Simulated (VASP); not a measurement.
# GaAs (Pmm2) in VASP: notebook

Runs on GaAs. Level: PBE. Tasks: single point.

Everything below comes from runs of VASP 6.6.1. Logs are shortened: lines on timing, memory, paths and dates and some standing lists are left out, and cuts for length are marked.

**1. The cell of the first run**

The typed cell holds 2 atoms: a = 2.699 Å, b = 5.449 Å, c = 3.053 Å, α = 90.00°, β = 90.00°, γ = 90.00°.

**2. Single point, PBE (strain +0.1125 x Voigt [0, 0, 1, 0, 0, 0])**

File INCAR:

```
PREC = Accurate
ENCUT = 520
EDIFF = 1E-6
ISMEAR = 0
SIGMA = 0.15
LREAL = False
LASPH = True
NELM = 80
ALGO = Normal
ISIF = 2
LWAVE = False
LCHARG = False
GGA = PE
NBANDS = 16
```

File KPOINTS:

```
Automatic mesh
0
Gamma
  22 12 22
```

File POSCAR:

```
GaAs
1.0
    2.6990449059      0.0000000000      0.0000000000
    0.0000000000      5.4493498115      0.0000000000
    0.0000000000      0.0000000000      3.0531199553
Ga As
1 1
Direct
    0.0000000000      0.5000000000      0.8247705927
    0.0000000000      0.0000000000      0.8252294073
```

Potentials or basis: VASP PAW PBE potentials, release 64 (Ga_d, As).

Started as:

```sh
> cat potpaw_PBE.64/Ga_d/POTCAR potpaw_PBE.64/As/POTCAR > POTCAR
> mpirun -np 1 vasp_std > vasp.out
```

OUTCAR:

```text
PREC = Accurate
   ENCUT = 520
   EDIFF = 1E-6
   ISMEAR = 0
   LREAL = False
   LASPH = True
   NELM = 80
   ISIF = 2
   GGA = PE

 ion  position               nearest neighbor table
   1  0.000  0.500  0.825-   2 2.72   2 2.72
   2  0.000  0.000  0.825-   1 2.72   1 2.72

  LATTYP: Found a simple orthorhombic cell.
 ALAT       =     2.6990449059
 B/A-ratio  =     1.1311853125
 C/A-ratio  =     2.0189919032

  Lattice vectors:

 A1 = (  -2.6990449059,   0.0000000000,   0.0000000000)
 A2 = (   0.0000000000,   0.0000000000,   3.0531199553)
 A3 = (   0.0000000000,   5.4493498115,   0.0000000000)

Analysis of symmetry for initial positions (statically):
=====================================================================
 Subroutine PRICEL returns:
 Original cell was already a primitive cell.

 Routine SETGRP: Setting up the symmetry group for a
 simple orthorhombic supercell.

 Subroutine GETGRP returns: Found  4 space group operations
 (whereof  4 operations were pure point group operations)
 out of a pool of  8 trial point group operations.

The static configuration has the point symmetry C_2v.

Analysis of symmetry for dynamics (positions and initial velocities):
=====================================================================
 Subroutine PRICEL returns:
 Original cell was already a primitive cell.

 Routine SETGRP: Setting up the symmetry group for a
 simple orthorhombic supercell.

 Subroutine GETGRP returns: Found  4 space group operations
 (whereof  4 operations were pure point group operations)
 out of a pool of  8 trial point group operations.

The dynamic configuration has the point symmetry C_2v.

 Subroutine INISYM returns: Found  4 space group operations
 (whereof  4 operations are pure point group operations),
 and found     1 'primitive' translations

----------------------------------------------------------------------------------------

                                     Primitive cell

  volume of cell :      44.9054

  direct lattice vectors                    reciprocal lattice vectors
     2.699044906  0.000000000  0.000000000     0.370501431  0.000000000  0.000000000
     0.000000000  5.449349812  0.000000000     0.000000000  0.183508131  0.000000000
     0.000000000  0.000000000  3.053119955     0.000000000  0.000000000  0.327533806

[... 74 lines left out ...]
   PREC   = accura    normal or accurate (medium, high low for compatibility)
   ISTART =      0    job   : 0-new  1-cont  2-samecut
   ICHARG =      2    charge: 1-file 2-atom 10-const
   ISPIN  =      1    spin polarized calculation?
   LNONCOLLINEAR =      F non collinear calculations
   LSORBIT =      F    spin-orbit coupling
   LASPH  =      T    aspherical Exc in radial PAW
   ENCUT  =  520.0 eV  38.22 Ry    6.18 a.u.   5.02 10.13  5.68*2*pi/ulx,y,z
   NELM   =     80;   NELMIN=  2; NELMDL= -5     # of ELM steps
   EDIFF  = 0.1E-05   stopping-criterion for ELM
   LREAL  =      F    real-space projection
   EDIFFG = 0.1E-04   stopping-criterion for IOM
   NSW    =      0    number of steps for IOM
   IBRION =     -1    ionic relax: 0-MD 1-quasi-New 2-CG
   NFREE  =      0    steps in history (QN), initial steepest desc. (CG)
   ISIF   =      2    stress and relaxation
   ISYM   =      2    0-nonsym 1-usesym 2-fastsym
   POTIM  = 0.5000    time-step for ionic-motion
   TEBEG  =    0.0;   TEEND  =   0.0 temperature during run
   PSTRESS=    0.0 pullay stress
   NELECT =      18.0000    total number of electrons
   NUPDOWN=      -1.0000    fix difference up-down
   EMIN   =  10.00;   EMAX   =-10.00  energy-range for DOS
   EFERMI =   0.00;   METHOD = LEGACY
   ISMEAR =     0;   SIGMA  =   0.15  broadening in eV -4-tet -1-fermi 0-gaus
   EFERMI_NEDOS =   21; number of points for ismear=-14 and -15
   IALGO  =     38    algorithm
   IMIX   =      4    mixing-type and parameters
     AMIX     =   0.40;   BMIX     =  1.00
     AMIX_MAG =   1.60;   BMIX_MAG =  1.00
  volume/ion in A,a.u.               =      22.45       151.52
  Fermi-wavevector in a.u.,A,eV,Ry     =   1.207071  2.281033 19.823962  1.457020
  Thomas-Fermi vector in A             =   2.342719
   LORBIT       =      0    0 simple, 1 ext, 2 COOP (PROOUT), +10 PAW based schemes
   GGA     = PE    functional components
   LHFCALC =     F    Hartree Fock is set to
   AEXX    =    0.0000 exact exchange contribution
   IVDW    =     0    specifies the selected vdW correction
   LEPSILON=     F    determine dielectric tensor
   LRPA    =     F    only Hartree local field effects (RPA)
 non-spin polarized calculation
 Gauss-broadening in eV      SIGMA  =   0.15
  energy-cutoff  :      520.00
  volume of cell :       44.91
 maximum number of plane-waves:      1228
   NGX = 11   NGY = 21   NGZ = 11

 number of electron      18.0000000 magnetization

 Free energy of the ion-electron system (eV)
  ---------------------------------------------------
  ext. energy  EPLUGINS =         0.00000000
  ---------------------------------------------------
  free energy    TOTEN  =        -7.27448912 eV

  energy without entropy =       -7.26334849  energy(sigma->0) =       -7.26891881

 E-fermi :   4.1709     XC(G=0):  -9.9696

 val. band max:        4.1676629105   @ k =   0.0000   0.5000   0.2273
 cond. band min:       4.1723438542   @ k =   0.1818   0.4167   0.2273
 fundamental gap:      0.0046809437
 Fermi energy:         4.1708632691

 k-point     1 :       0.0000    0.0000    0.0000
  band No.  band energies     occupation
      1     -10.8481      2.00000
      2     -10.7231      2.00000
      3     -10.5409      2.00000
      4     -10.4550      2.00000
      5     -10.4527      2.00000
      6      -8.7538      2.00000
[... 433 lines left out ...]
      3     -10.6182      2.00000
      4     -10.5204      2.00000
      5     -10.4284      2.00000
      6      -5.3502      2.00000
[... 8 lines left out ...]
     15      15.6195      0.00000
     16      16.7702      0.00000

 [... further k-points ...]
[... 5 lines left out ...]
  --------------------------------------------------------------------------------------
  -------------------------------------------------------------------------------------
  Total       -0.6269518     -0.3804236     -2.4035798      0.0000000      0.0000000      0.0000000
  in kB      -22.3689753    -13.5731083    -85.7571741      0.0000000      0.0000000      0.0000000
  external PRESSURE =     -40.5664192 kB  Pullay stress =       0.0000000 kB

 VOLUME and BASIS-vectors are now :
 -----------------------------------------------------------------------------
  energy-cutoff  :      520.00
  volume of cell :       44.91
      direct lattice vectors                 reciprocal lattice vectors
     2.699044906  0.000000000  0.000000000     0.370501431  0.000000000  0.000000000
     0.000000000  5.449349812  0.000000000     0.000000000  0.183508131  0.000000000
     0.000000000  0.000000000  3.053119955     0.000000000  0.000000000  0.327533806

 POSITION                                       TOTAL-FORCE (eV/Angst)
 -----------------------------------------------------------------------------------
      0.00000      2.72467      2.51812         0.000000      0.000000      0.000039
      0.00000      0.00000      2.51952         0.000000      0.000000     -0.000039
 -----------------------------------------------------------------------------------
    total drift:                               -0.000000      0.000000      0.000338

  FREE ENERGIE OF THE ION-ELECTRON SYSTEM (eV)
  ---------------------------------------------------
  free  energy   TOTEN  =        -7.2744891197 eV

  energy  without entropy=       -7.2633484922  energy(sigma->0) =       -7.26891881
```

Wall time 4.1 min (1 thread of AMD EPYC 9R45 (Zen 5), shared host); peak memory 0.75 GiB.

Results:

```
Free energy            : -7.2745 eV
Pressure               : -4.1 GPa
Band gap on the k mesh : zero (band 9 reaches 6.96 eV, above the bottom of band 10 at 2.64 eV)
```

Caveat: the cell differs from its parent crystal (strain +0.1125 x Voigt [0, 0, 1, 0, 0, 0]).

**3. Single point, PBE (strain +0.1500 x Voigt [0, 0, 1, 0, 0, 0])**

File INCAR:

```
PREC     = Accurate       # precision mode
ENCUT    = 520            # plane-wave cutoff, eV
EDIFF    = 1E-6           # SCF threshold, eV
ISMEAR   = 0              # smearing method
SIGMA    = 0.15           # smearing width, eV
LREAL    = F              # projectors in reciprocal space
LASPH    = T              # aspherical terms in the spheres
NELM     = 100            # most SCF steps
ALGO     = Normal         # electronic algorithm
ISIF     = 2              # what is computed and relaxed
LWAVE    = F              # write WAVECAR
LCHARG   = T              # write CHGCAR
GGA      = PE             # functional
LELF     = T              # ELF
LVHAR    = T            
NBANDS   = 16             # bands
```

File KPOINTS:

```
regular mesh
0
Gamma
  22 12 22
```

Edit POSCAR of step 2 so:

```diff
@@ -4,3 +4,3 @@
     0.0000000000      5.4493498115      0.0000000000
-    0.0000000000      0.0000000000      3.0531199553
+    0.0000000000      0.0000000000      3.1560341111
 Ga As
```

Potentials or basis: VASP PAW PBE potentials, release 64 (Ga_d, As).

Started as:

```sh
> cat potpaw_PBE.64/Ga_d/POTCAR potpaw_PBE.64/As/POTCAR > POTCAR
> mpirun -np 1 vasp_std > vasp.out
```

Wall time 3 min (1 thread of Intel Xeon 6975P-C (Granite Rapids), shared host); peak memory 0.81 GiB.

It converged, with:

* Free energy: -7.1881 eV
* Pressure: -4.6 GPa
* Band gap on the k mesh: zero (band 9 reaches 6.10 eV, above the bottom of band 10 at 2.33 eV)

Stress tensor (GPa, compression positive):
```
-2.21  0.00  0.00
 0.00 -1.95  0.00
 0.00  0.00 -9.54
```

Levels at points of the mesh, in eV from the Fermi level:
```tsv
k point	band 7	band 8	band 9	band 10	band 11	band 12
(0.00, 0.00, 0.00)	-7.00	-4.81	1.76	6.02	6.89	6.90
(0.50, 0.00, 0.00)	-5.26	-2.46	-1.82	-1.10	4.10	4.22
(0.00, 0.50, 0.00)	-8.70	-0.25	1.09	1.97	5.97	6.18
(0.50, 0.50, 0.00)	-4.90	-4.54	-2.23	3.00	4.37	4.76
(0.00, 0.00, 0.50)	-4.86	-4.71	-3.32	-0.94	3.62	6.99
(0.50, 0.00, 0.50)	-3.94	-1.79	-0.54	0.15	0.59	2.52
(0.00, 0.50, 0.50)	-6.54	-4.37	-2.35	1.32	2.97	7.11
(0.50, 0.50, 0.50)	-3.67	-2.47	-1.46	-0.36	1.38	4.31
```

Caveat: the cell differs from its parent crystal (strain +0.1500 x Voigt [0, 0, 1, 0, 0, 0]).

**4. Single point, PBE (strain -0.1500 x Voigt [0, 0, 1, 0, 0, 0])**

File INCAR:

```
SYSTEM = GaAs
ALGO = Normal
EDIFF = 1E-7
ENCUT = 520
GGA = PE
ISIF = 2
ISMEAR = 0
LASPH = .True.
LCHARG = .False.
LREAL = .False.
LWAVE = .False.
NBANDS = 16
NELM = 100
PREC = Accurate
SIGMA = 0.15
```

File KPOINTS:

```
k-points
0
Gamma
  22 12 22
  0 0 0
```

Edit POSCAR of step 3 so:

```diff
@@ -4,3 +4,3 @@
     0.0000000000      5.4493498115      0.0000000000
-    0.0000000000      0.0000000000      3.1560341111
+    0.0000000000      0.0000000000      2.3327208647
 Ga As
```

Started as:

```sh
> cat potpaw_PBE.64/Ga_d/POTCAR potpaw_PBE.64/As/POTCAR > POTCAR
> mpirun -np 1 vasp_std > vasp.out
```

Wall time 6.3 min (1 thread of AMD EPYC 9R45 (Zen 5), shared host); peak memory 0.59 GiB.

Results (log left out):

```yaml
Free_energy: -6.7791 eV
Pressure: 20.6 GPa
Band_gap_on_the_k_mesh: zero (band 9 reaches 11.18 eV, above the bottom of band 10 at 3.79 eV)
```

Stress tensor (GPa, compression positive):
```
 7.32  0.00  0.00
 0.00  5.32  0.00
 0.00  0.00 49.15
```

Levels at points of the mesh, in eV from the Fermi level:
```tsv
k point	band 7	band 8	band 9	band 10	band 11	band 12
(0.00, 0.00, 0.00)	-9.29	-6.79	3.76	5.20	8.65	9.45
(0.50, 0.00, 0.00)	-7.30	-4.92	-3.90	-3.03	2.47	8.17
(0.00, 0.50, 0.00)	-10.86	-2.36	-0.96	3.91	8.89	8.96
(0.50, 0.50, 0.00)	-6.97	-6.76	-4.08	0.76	2.48	6.23
(0.00, 0.00, 0.50)	-7.52	-2.71	-1.95	-1.74	3.36	8.30
(0.50, 0.00, 0.50)	-5.18	-2.50	0.35	0.94	2.41	3.04
(0.00, 0.50, 0.50)	-7.29	-4.11	-3.53	3.19	4.91	6.76
(0.50, 0.50, 0.50)	-5.02	-2.28	-0.33	-0.21	1.53	3.40
```

Caveat: the cell differs from its parent crystal (strain -0.1500 x Voigt [0, 0, 1, 0, 0, 0]).

**5. Single point, PBE (strain -0.1125 x Voigt [0, 0, 1, 0, 0, 0])**

File INCAR:

```
PREC = Accurate
ENCUT = 520
EDIFF = 1E-6
ISMEAR = 0
SIGMA = 0.15
LREAL = F
LASPH = T
NELM = 100
ALGO = Normal
ISIF = 2
LWAVE = F
LCHARG = F
GGA = PE
NBANDS = 16
```

File KPOINTS:

```
Automatic mesh
0
Gamma
  22 12 22
```

Edit POSCAR of step 4 so:

```diff
@@ -4,3 +4,3 @@
     0.0000000000      5.4493498115      0.0000000000
-    0.0000000000      0.0000000000      2.3327208647
+    0.0000000000      0.0000000000      2.4356350205
 Ga As
```

Started as:

```sh
> cat potpaw_PBE.64/Ga_d/POTCAR potpaw_PBE.64/As/POTCAR > POTCAR
> mpirun -np 1 vasp_std > vasp.out
```

Wall time 5.3 min (1 thread of AMD EPYC 9R45 (Zen 5), shared host); peak memory 0.61 GiB.

Results (log left out):

| Property | Result |
| --- | --- |
| Free energy | -7.1361 eV |
| Pressure | 12.6 GPa |
| Band gap on the k mesh | zero (band 9 reaches 10.85 eV, above the bottom of band 10 at 3.66 eV) |

Stress tensor (GPa, compression positive):
```
 6.57  0.00  0.00
 0.00  3.40  0.00
 0.00  0.00 27.75
```

Levels at points of the mesh, in eV from the Fermi level:
| k point | band 6 | band 7 | band 8 | band 9 | band 10 | band 11 | band 12 | band 13 |
| --- | --- | --- | --- | --- | --- | --- | --- | --- |
| (0.00, 0.00, 0.00) | -14.68 | -8.92 | -6.45 | 4.20 | 5.59 | 8.44 | 8.96 | 9.71 |
| (0.50, 0.00, 0.00) | -11.67 | -6.95 | -4.53 | -3.52 | -2.70 | 2.72 | 8.59 | 10.74 |
| (0.00, 0.50, 0.00) | -14.68 | -10.51 | -1.98 | -0.61 | 4.35 | 8.57 | 9.21 | 9.34 |
| (0.50, 0.50, 0.00) | -11.63 | -6.61 | -6.40 | -3.76 | 1.16 | 2.87 | 6.53 | 7.40 |
| (0.00, 0.00, 0.50) | -9.73 | -7.12 | -2.54 | -2.53 | -2.09 | 3.29 | 7.98 | 10.13 |
| (0.50, 0.00, 0.50) | -6.17 | -4.65 | -2.84 | 0.59 | 0.61 | 2.02 | 2.68 | 3.03 |
| (0.00, 0.50, 0.50) | -9.67 | -6.85 | -4.61 | -3.44 | 2.78 | 4.50 | 6.85 | 7.91 |
| (0.50, 0.50, 0.50) | -6.15 | -4.47 | -2.61 | -0.67 | -0.15 | 1.14 | 3.44 | 5.53 |

Caveat: the cell differs from its parent crystal (strain -0.1125 x Voigt [0, 0, 1, 0, 0, 0]).

**6. Overview**

```csv
cell,gap on the mesh (eV),pressure (GPa)
"a = 2.699, b = 5.449, c = 3.053 Å, 2 atoms",none,-4.1
"a = 2.699, b = 5.449, c = 3.156 Å, 2 atoms",none,-4.6
"a = 2.699, b = 5.449, c = 2.333 Å, 2 atoms",none,20.6
"a = 2.699, b = 5.449, c = 2.436 Å, 2 atoms",none,12.6
```

Alike in all rows: task single point; level PBE; potentials or basis VASP PAW PBE potentials, release 64 (Ga_d, As); no spin polarisation; k mesh 22 × 12 × 22; cutoff (eV) 520; smearing gaussian 0.15 eV.

Absolute energies hang on the potentials; compare differences alone.
